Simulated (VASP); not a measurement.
Wanted: the native input for a VASP 6.6.1 run.

- Task: single point
- Functional: PBE
- Potentials or basis: VASP PAW PBE potentials, release 64 (Hf_pv)
- Cutoff: 500 eV
- k mesh: 15 × 15 × 8
- Occupations: gaussian, width 0.1 eV
- Spin: no spin polarisation
- Dipole correction: no
- Further INCAR settings: ALGO = Normal; EDIFF = 1e-06; NBANDS = 17

The structure of Hf lies in POSCAR:

```
Hf
1.0
    3.2050008959      0.0000000000      0.0000000000
   -1.6025004479      2.7756121950      0.0000000000
    0.0000000000      0.0000000000      5.0665808528
Hf
2
Direct
    0.3333333333      0.6666666667      0.2500000000
    0.6666666667      0.3333333333      0.7500000000
```

These files were run (other wordings do the same):

INCAR

```
SYSTEM = Hf
PREC = Accurate
ENCUT = 500
EDIFF = 1E-6
ISMEAR = 0
SIGMA = 0.1
LREAL = .FALSE.
LASPH = .TRUE.
NELM = 120
ALGO = Normal
ISIF = 2
LWAVE = .FALSE.
LCHARG = .FALSE.
GGA = PE
NBANDS = 17
GGA_COMPAT = .FALSE.
```

KPOINTS

```
Automatic mesh
0
G
  15 15 8
  0 0 0
```

Potentials or basis: VASP PAW PBE potentials, release 64 (Hf_pv).

Launch:

```console
$ cat potpaw_PBE.64/Hf_pv/POTCAR > POTCAR
$ mpirun -np 1 vasp_std > vasp.out
```

It gave:

| Quantity | Value |
| --- | --- |
| Pressure | -0.4 GPa |
| Band gap on the k mesh | zero (bands 10 and 11 overlap by 1.61 eV) |

Caveat: spin-orbit coupling is left out, which moves the levels of the heavy elements.

Wall time 45 s on 1 thread of Intel(R) Xeon(R) Processor (Emerald Rapids), on a shared host, peak memory 0.22 GiB.
